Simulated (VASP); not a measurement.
**CdTe (e600): single point with PBEsol**

CdTe (e600):

```
Cd Te
1.0
     0.05192    3.24852    3.24852
     3.24852    0.05192    3.24852
     3.24852    3.24852    0.05192
Cd Te
1 1
Direct
  0.00163 0.00163 0.00163
  0.24837 0.24837 0.24837
```

This cell differs from its parent crystal: strained cell.

```json
{
  "Program": "VASP 6.6.1",
  "Task": "single point",
  "Functional": "PBEsol",
  "Potentials or basis": "VASP PAW PBE potentials, release 64 (Cd, Te)",
  "Cutoff": "500 eV",
  "k mesh": "6 × 6 × 6",
  "Occupations": "gaussian, width 0.02 eV",
  "Spin": "no spin polarisation",
  "Dipole correction": "no",
  "Further INCAR settings": "ALGO = Normal; EDIFF = 1e-06; NBANDS = 16"
}
```

```yaml
Pressure: 1.1 GPa
Largest_force: 0.004 eV/Å
Band_gap_on_the_k_mesh: 0.66 eV, direct
```

Forces in eV/Å, atoms in the order of the input:
```
Cd   0.002  0.002  0.002
Te  -0.002 -0.002 -0.002
```

Stress tensor (GPa, compression positive):
```
 1.08 -0.33 -0.33
-0.33  1.08 -0.33
-0.33 -0.33  1.08
```

Levels at points of the mesh, in eV from the valence-band top:
| k point | band 7 | band 8 | band 9 | band 10 | band 11 | band 12 |
| --- | --- | --- | --- | --- | --- | --- |
| (0.00, 0.00, 0.00) | -0.14 | 0.00 | 0.00 | 0.66 | 4.35 | 4.56 |
| (0.50, 0.00, 0.00) | -4.60 | -0.93 | -0.82 | 1.64 | 5.03 | 5.05 |
| (0.50, 0.50, 0.00) | -4.48 | -2.06 | -1.92 | 2.34 | 2.61 | 8.69 |
| (0.50, 0.50, 0.50) | -4.67 | -0.78 | -0.78 | 1.87 | 5.18 | 5.18 |

It took 31 s on 1 thread of Intel Xeon 8259CL, with other jobs on the host, peak memory 0.22 GiB.

Caveat: the cell differs from its parent crystal (strained cell); the PAW data sets were made with another functional, which shifts forces and pressure a little; spin-orbit coupling is left out, which moves the levels of the heavy elements.
